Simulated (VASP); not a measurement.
Runs of VASP 6.6.1 on Be. The structure is that of space group Im-3m (No. 229), or close to it. The cells are those of the table. 

```csv
task,cell,cutoff (eV),gap on the mesh (eV),pressure (GPa)
single point,"a = 2.194 Å, angles 109.5°, 1 atom",520,none,(a)
single point,"a = 2.180 Å, angles 109.5°, 1 atom",520,none,-2.2
relaxation of cell and atoms,"relaxed from a = 2.436 Å, angles 109.5°, 1 atom",600,none,0.0
single point,"a = 2.136 Å, angles 109.5°, 1 atom",520,none,5.6
single point,"a = 2.151 Å, angles 109.5°, 1 atom",520,none,2.8
```

Alike in all rows: level PBE; potentials or basis VASP PAW PBE potentials, release 64 (Be); no spin polarisation; k mesh 20 × 20 × 20; smearing fermi-dirac 0.05 eV.

Problem. Fill in the values left out.

Solution. (a) -4.4.

A gap of «none» marks levels without a gap at the run's occupations.

Wall times: PBE single point (4 runs), 4 to 4.4 s each; PBE cell relaxation, 29 s. They ran on one MPI rank of AMD EPYC 9R45 (Zen 5). Launch command: `mpirun -np 1 vasp_std > vasp.out`. Each time covers all that its run computed. The hosts were shared with other jobs.
